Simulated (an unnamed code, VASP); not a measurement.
## One calculation of Co, two programs

INCAR

```
ALGO = Normal
EDIFF = 1E-6
ENCUT = 600
GGA = CA
GGA_COMPAT = F
ISIF = 2
ISMEAR = -1
ISPIN = 2
LASPH = T
LCHARG = F
LMAXMIX = 4
LORBIT = 11
LREAL = F
LWAVE = F
MAGMOM = 1.558 1.558
NBANDS = 28
NELM = 200
PREC = Accurate
SIGMA = 0.05
```

File KPOINTS:

```
k-points
0
Gamma
  2 2 2
```

POSCAR

```
Co
1.0
    2.4273810165      0.0000000000      0.0000000000
   -1.2136905082      2.1021736250      0.0000000000
    0.0000000000      0.0000000000      3.9230481332
Co
2
Direct
    0.3333333333      0.6666666667      0.2500000000
    0.6666666667      0.3333333333      0.7500000000
```

Input for the unnamed code:

```yaml
crystal:
  lattice:
    - [2.4273810165, 0.0, 0.0]
    - [-1.2136905082, 2.102173625, 0.0]
    - [0.0, 0.0, 3.9230481332]
  atoms:
    - { symbol: Co, position: [0.3333333333, 0.6666666667, 0.25], spin: 1.558 }
    - { symbol: Co, position: [0.6666666667, 0.3333333333, 0.75], spin: 1.558 }
hamiltonian:
  xc: lda
  pseudopotentials:
    kind: paw
    paw:
      Co: "pseudopotentials/Co.paw"
basis:
  ecutwfc: 420
  fft_grid_basis: typed
kpoints:
  mp_grid: { grid: [2, 2, 2], shift: [0, 0, 0] }
magnetization:
  spin_polarized: true
scf:
  occupations: { method: fermi_dirac, width: 0.05 }
  lower_state_search: "off"
output:
  stress: true
```

Alike in both runs: task single point; functional LDA; k mesh 2 × 2 × 2; occupations fermi-dirac, width 0.05 eV; collinear spin.

|  | VASP | unnamed code |
| --- | --- | --- |
| version | VASP 6.6.1 | unnamed code |
| potentials or method | VASP PAW LDA potentials, release 64 (Co_sv), cutoff 600 eV | plane waves (420 eV) with PAW, scalar-relativistic |
| valence electrons in the cell | 34 | 34 |

|  | VASP | unnamed code | unnamed code less VASP |
| --- | --- | --- | --- |
| pressure (GPa) | 8.4 | 11.7 | +3.32 |
| traceless stress, the component that is largest in VASP (GPa) | 5.42 | 5.37 | -0.045 |
| net moment per atom (μB) | 1.50 | 1.50 | 0.000 |
| size of the moment on the site where the two differ most (μB) | 1.54 | 1.55 | +0.014 |

LDA's correlation is that of Perdew and Zunger in VASP and of Perdew and Wang (1992) in the unnamed code. Site moments also hang on the region over which each program counts them.

The k mesh is coarse, so the values compare programs but aren't converged.

Time and hardware:

- unnamed code: 0.46 s of wall time on 2 threads of an Arm Neoverse V1, started by `dft run input.yaml --threads 2 --pin off --max-ram 5120MiB --backend cpu --events-out ev --progress --plain --runs-dir out`.

Each time is that of a single run on a host shared with other jobs, which can slow it. A time includes anything else that the run computed. The unnamed code was a development build. These times show the scale of the cost.
